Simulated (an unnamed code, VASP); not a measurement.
## Two plane-wave programs on H16C13S10

```
C H S
1.0
     8.71713    0.00000    0.00000
     0.00000    8.71713    0.00000
     0.00000    0.00000    8.71713
C H S
13 16 10
Cartesian
  3.3880 7.8612 6.5021
  3.0023 8.4497 5.3695
  -0.6335 3.1581 1.2111
  0.6987 3.0924 1.2051
  0.4130 6.7270 7.6206
  0.2608 7.9844 8.0356
  5.9700 7.0871 1.7973
  5.8787 6.8953 0.4833
  4.4733 1.8437 2.0810
  1.3621 3.5987 5.8583
  7.3353 0.7514 5.1764
  2.2638 5.9852 2.8493
  6.2208 5.1700 6.0256
  3.0586 8.2245 7.4779
  4.0284 6.9756 6.4983
  2.3753 9.3436 5.3725
  3.2951 8.0484 4.3969
  -1.2512 2.2792 1.3961
  -1.1602 4.0971 1.0280
  1.2266 2.1532 1.3768
  1.3122 3.9768 1.0331
  1.0823 6.4758 6.7984
  -0.1267 5.9029 8.0895
  0.7998 8.8108 7.5698
  -0.4211 8.2367 8.8485
  5.6700 8.0217 2.2740
  6.3441 6.3036 2.4570
  5.4971 7.6642 -0.1906
  6.1732 5.9521 0.0227
  4.5785 2.0293 3.6257
  4.3579 1.6432 0.5315
  2.4332 3.2889 6.9545
  0.2788 3.9249 4.7923
  6.4573 0.8516 6.4601
  8.2125 0.6193 3.8941
  0.9646 6.7264 2.4007
  3.5590 5.2313 3.2888
  5.8213 3.9515 6.9180
  6.6528 6.3904 5.1598
```

Alike in both runs: functional PBE; dispersion D3(BJ); k mesh 1 × 1 × 1; occupations fermi-dirac, width 0.05 eV; no spin polarisation.

The unnamed code relaxed the structure, and its values are those at the end. VASP's run is a single point on that final structure, the one shown.

|  | VASP | unnamed code |
| --- | --- | --- |
| version | VASP 6.6.1 | unnamed code |
| potentials or method | VASP PAW PBE potentials, release 64 (C, H, S) | scalar-relativistic, plane waves, PAW |
| plane-wave cutoff (eV) | 520 | 420 |
| valence electrons in the cell | 128 | 128 |

|  | VASP | unnamed code | unnamed code less VASP |
| --- | --- | --- | --- |
| gap on the k mesh at the Fermi level (eV) | 2.91 | 2.90 | -0.009 |
| rms of the force components (eV/Å) | 0.101 | 0.040 | -0.0614 |

The k mesh is coarse, so the values compare programs but aren't converged.

Run times:

- unnamed code: 81 s of wall time on 1 thread of an Arm Neoverse V1, started by `dft run input.yaml --threads 1 --pin off --max-ram 3072MiB --backend cpu --events-out ev --progress --plain --runs-dir out`.

Each run was timed once on a shared host, so it is rough. The unnamed code's time covers its whole relaxation, of 14 steps. The unnamed code was a development build.
